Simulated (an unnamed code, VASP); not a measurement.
Ir in VASP and in the unnamed code

INCAR

```
SYSTEM = Ir
  PREC = Accurate
  ENCUT = 520
  EDIFF = 1E-7
  ISMEAR = 0
  SIGMA = 0.1
  LREAL = .False.
  LASPH = .True.
  NELM = 80
  ALGO = Normal
  ISIF = 2
  LWAVE = .False.
  LCHARG = .True.
  LDIPOL = .True.
  IDIPOL = 3
  DIPOL = 0.5 0.5 0.500
  GGA = PS
  LELF = .True.
  LVHAR = .True.
  LVACPOTAV = .True.
  NBANDS = 30
```

File KPOINTS:

```
regular mesh
0
Gamma
  15 15 1
  0 0 0
```

The input POSCAR:

```
Ir
1.0
    2.7083818992      0.0000000000      0.0000000000
   -1.3541909496      2.3455275278      0.0000000000
    0.0000000000      0.0000000000     15.8455382420
Ir
5
Direct
    0.6666666667      0.3333333333      0.2208823674
    0.3333333333      0.6666666667      0.3604411837
    0.0000000000      0.0000000000      0.5000000000
    0.6666666667      0.3333333333      0.6395588163
    0.3333333333      0.6666666667      0.7791176326
```

Input for the unnamed code:

```yaml
crystal:
  lattice:
    - [2.7083818992, 0.0, 0.0]
    - [-1.3541909496, 2.3455275278, 0.0]
    - [0.0, 0.0, 15.845538242]
  atoms:
    - { symbol: Ir, position: [0.6666666667, 0.3333333333, 0.2208823674] }
    - { symbol: Ir, position: [0.3333333333, 0.6666666667, 0.3604411837] }
    - { symbol: Ir, position: [0.0, 0.0, 0.5] }
    - { symbol: Ir, position: [0.6666666667, 0.3333333333, 0.6395588163] }
    - { symbol: Ir, position: [0.3333333333, 0.6666666667, 0.7791176326] }
basis:
  ecutwfc: 420
kpoints:
  mp_grid: { grid: [15, 15, 1] }
hamiltonian:
  xc: pbesol
scf:
  occupations: { method: gaussian, width: 0.1 }
output:
  forces: true
  stress: true
  eigenvalues: true
efield:
  axis: 3
  dipole_correction: true
  ramp_width: 0.04
```

Alike in both runs: task single point; functional PBEsol; k mesh 15 × 15 × 1; occupations gaussian, width 0.1 eV; no spin polarisation.

```csv
,VASP,unnamed code
version,VASP 6.6.1,unnamed code
potentials or method,"VASP PAW PBE potentials, release 64 (Ir)","scalar-relativistic, plane waves, PAW"
plane-wave cutoff (eV),520,420
valence electrons in the cell,45,85
```

The unnamed code gave:

```
gap on the k mesh at the Fermi level (eV) : none
rms of the force components (eV/Å)        : 0.240
```

Question: Which values does VASP return?

Answer: gap on the k mesh at the Fermi level (eV): none; rms of the force components (eV/Å): 0.227.

VASP's potentials were made for PBE, not for PBEsol. Atom by atom the forces differ by 0.017 eV/Å (rms over components). A gap of «none» marks a metal or a gap that the smearing closes. The functional is the same, so the differences come from potentials, cutoffs and numerics. VASP's potentials hold 45 valence electrons a cell and the unnamed code's 85, so a difference there can come from the potentials and not from the codes. The unnamed code's warnings: vacuum density over bound.

Spin-orbit coupling is off throughout.

Run times:

- unnamed code: 15 s of wall time on 1 thread of an Arm Neoverse V1, started by `dft run input.yaml --threads 1 --pin off --max-ram 2560MiB --backend cpu --events-out ev --progress --plain --runs-dir out`.

Each run was timed once on a host shared with other jobs, which can slow it. A run may also have computed things that aren't shown. The unnamed code was a development build.
